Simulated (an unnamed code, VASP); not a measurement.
## Two plane-wave programs on Zn4HO4

The input INCAR:

```
  PREC = Accurate
  ENCUT = 520
  EDIFF = 1E-6
  ISMEAR = 0
  SIGMA = 0.05
  LREAL = False
  LASPH = True
  NELM = 60
  ALGO = Normal
  ISIF = 2
  LWAVE = False
  LCHARG = False
  GGA = PE
  NBANDS = 46
```

The input KPOINTS:

```
regular mesh
0
Gamma
  4 4 8
```

The input POSCAR:

```
Zn4HO4
1.0
    5.6098780345      0.0000000000      0.0000000000
    0.0000000000      5.6098780345      0.0000000000
    0.0000000000      0.0000000000      3.2790255992
Zn O H
4 4 1
Direct
    0.1816262562      0.1816262562      0.5000000000
    0.8183737438      0.8183737438      0.5000000000
    0.6816262562      0.3183737438      0.0000000000
    0.3183737438      0.6816262562      0.0000000000
    0.8184651117      0.1815348883      0.5000000000
    0.1815348883      0.8184651117      0.5000000000
    0.6815348883      0.6815348883      0.0000000000
    0.3184651117      0.3184651117      0.0000000000
    0.9999176225      0.3183737438      0.2500000000
```

Input for the unnamed code:

```yaml
crystal:
  lattice:
    - [5.6098780345, 0.0, 0.0]
    - [0.0, 5.6098780345, 0.0]
    - [0.0, 0.0, 3.2790255992]
  atoms:
    - { symbol: Zn, position: [0.1816262562, 0.1816262562, 0.5] }
    - { symbol: Zn, position: [0.8183737438, 0.8183737438, 0.5] }
    - { symbol: Zn, position: [0.6816262562, 0.3183737438, 0.0] }
    - { symbol: Zn, position: [0.3183737438, 0.6816262562, 0.0] }
    - { symbol: O, position: [0.8184651117, 0.1815348883, 0.5] }
    - { symbol: O, position: [0.1815348883, 0.8184651117, 0.5] }
    - { symbol: O, position: [0.6815348883, 0.6815348883, 0.0] }
    - { symbol: O, position: [0.3184651117, 0.3184651117, 0.0] }
    - { symbol: H, position: [0.9999176225, 0.3183737438, 0.25] }
basis:
  ecutwfc: 420
kpoints:
  mp_grid: { grid: [4, 4, 8] }
hamiltonian:
  xc: pbe
  pseudopotentials: { kind: paw, paw: { folder: soft_1 } }
scf:
  occupations: { method: gaussian, width: 0.05 }
output:
  forces: true
  stress: true
  eigenvalues: true
  write_density: true
  write_potential: true
  elf: true
  volumetric_format: npy
```

Alike in both runs: task single point; functional PBE; k mesh 4 × 4 × 8; occupations gaussian, width 0.05 eV; no spin polarisation.

```csv
,VASP,unnamed code
version,VASP 6.6.1,unnamed code
potentials or method,"VASP PAW PBE potentials, release 64 (Zn, O, H)","scalar-relativistic, plane waves, PAW"
plane-wave cutoff (eV),520,420
valence electrons in the cell,73,73
```

The unnamed code gave:

* gap on the k mesh at the Fermi level (eV): none
* pressure (GPa): 6.8
* traceless stress, the component that is largest in VASP (GPa): -2.60
* rms of the force components (eV/Å): 0.699

Estimate VASP's values.

gap on the k mesh at the Fermi level (eV): none; pressure (GPa): 7.7; traceless stress, the component that is largest in VASP (GPa): -2.70; rms of the force components (eV/Å): 0.715.

Atom by atom the forces differ by 0.018 eV/Å (rms over components). A gap of «none» marks a metal or a gap that the smearing closes. The functional is the same, so the differences come from potentials, cutoffs and numerics.

How long it took:

|  | unnamed code | VASP |
| --- | --- | --- |
| wall time | 30 s | not given |
| run on | 4 threads | 1 core |
| processor | Arm Neoverse N1 | Intel Xeon 6975P-C (Granite Rapids) |
| launch command | `dft run input.yaml --threads 4 --pin off --max-ram 8192MiB --backend cpu --events-out ev --progress --plain --runs-dir out` | `mpirun -np 1 vasp_std > vasp.out` |

Each run was timed once on a host shared with other jobs, which can slow it. A run may also have computed things that aren't shown. The unnamed code was a development build. These times show the scale of the cost.
